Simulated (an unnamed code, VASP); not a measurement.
**Two plane-wave programs on Ru**

```
CELL_PARAMETERS angstrom
3.67216 0.00000 0.00000
-1.83608 3.18018 0.00000
0.00000 0.00000 6.75335
ATOMIC_POSITIONS crystal
Ru 0.66667 0.33333 0.06984
Ru 0.33333 0.66667 0.56984
Ru 0.66667 0.33333 0.43016
Ru 0.33333 0.66667 0.93016
```

Alike in both runs: task relaxation of cell and atoms; functional r2SCAN; k mesh 12 × 12 × 6; occupations gaussian, width 0.1 eV; no spin polarisation.

|  | VASP | unnamed code |
| --- | --- | --- |
| version | VASP 6.6.1 | unnamed code |
| potentials or method | VASP PAW PBE potentials, release 64 (Ru_pv) | scalar-relativistic, plane waves, PAW |
| plane-wave cutoff (eV) | 600 | 500 |
| valence electrons in the cell | 56 | 64 |

VASP gave:

- gap on the k mesh at the Fermi level, each at its own relaxed structure (eV): none
- relaxed volume (Å³/atom): 19.87
- relaxed length of the cell vector where the two differ most in proportion (Å): 3.709

Q: What did the unnamed code give for the same quantities?

A: gap on the k mesh at the Fermi level, each at its own relaxed structure (eV): none; relaxed volume (Å³/atom): 19.78; relaxed length of the cell vector where the two differ most in proportion (Å): 3.702.

VASP's potentials were made for PBE, not for r2SCAN. A gap of «none» marks a metal or a gap that the smearing closes. VASP's potentials hold 56 valence electrons a cell and the unnamed code's 64, so a difference there can come from the potentials and not from the codes.

Cost of the runs:

|  | VASP | unnamed code |
| --- | --- | --- |
| wall time | not given | 60 s |
| run on | 4 cores (one MPI rank each) | 1 thread |
| processor | virtual AMD Turin | Intel Xeon 6975P-C (Granite Rapids) |
| launch command | `mpirun -np 4 vasp_std > vasp.out` | `dft run input.yaml --threads 1 --pin off --max-ram 2560MiB --backend cpu --events-out ev --progress --plain --runs-dir out` |

Each time is that of a single run on a host shared with other jobs, which can slow it. The unnamed code's time covers its whole relaxation, of 6 steps. The unnamed code was a development build. These times show the scale of the cost.
